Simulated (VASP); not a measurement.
Runs of VASP 6.6.1 on GaN. The structure is that of space group P6_3mc (No. 186), or close to it. The cells are those of the table. 

| cell | gap on the mesh (eV) | pressure (GPa) | largest force (eV/Å) |
| --- | --- | --- | --- |
| a = 3.180, b = 3.109, c = 5.166 Å, angles 90.0, 90.0, 120.8°, 4 atoms | 2.06 | 14.0 | 0.37 |
| a = 3.180, b = 3.156, c = 5.166 Å, angles 90.0, 90.0, 120.2°, 4 atoms | 2.01 | (b) | 0.13 |
| a = 3.180, b = 3.264, c = 5.166 Å, angles 90.0, 90.0, 119.2°, 4 atoms | 1.69 | 1.2 | 0.38 |
| a = 3.180, b = 3.252, c = 5.166 Å, angles 90.0, 90.0, 119.3°, 4 atoms | 1.73 | (a) | 0.35 |

Alike in all rows: task single point; level PBE; potentials or basis VASP PAW PBE potentials, release 64 (Ga_d, N); no spin polarisation; k mesh 12 × 12 × 6; cutoff (eV) 520; smearing gaussian 0.05 eV.

Fill in the values left out.

(a) 2.0; (b) 9.4.

Caveats: the stress differs along the axes, from 10 to 21 GPa (at least some runs); the cell stands under pressure (at least some runs); the stress differs along the axes, from -6 to 6 GPa (at least some runs); the stress differs along the axes, from -5 to 7 GPa (at least some runs).

A k mesh can miss the band edges, and the runs leave out spin-orbit coupling on Ga.

Run times: 4 timed runs behind this (PBE single point; inputs of 4 atoms) needed 96 s to 1.7 min of wall time each, on one MPI rank of AMD EPYC 9R45 (Zen 5). Launch command: `mpirun -np 1 vasp_std > vasp.out`. The hosts were shared with other jobs, which can slow a run.
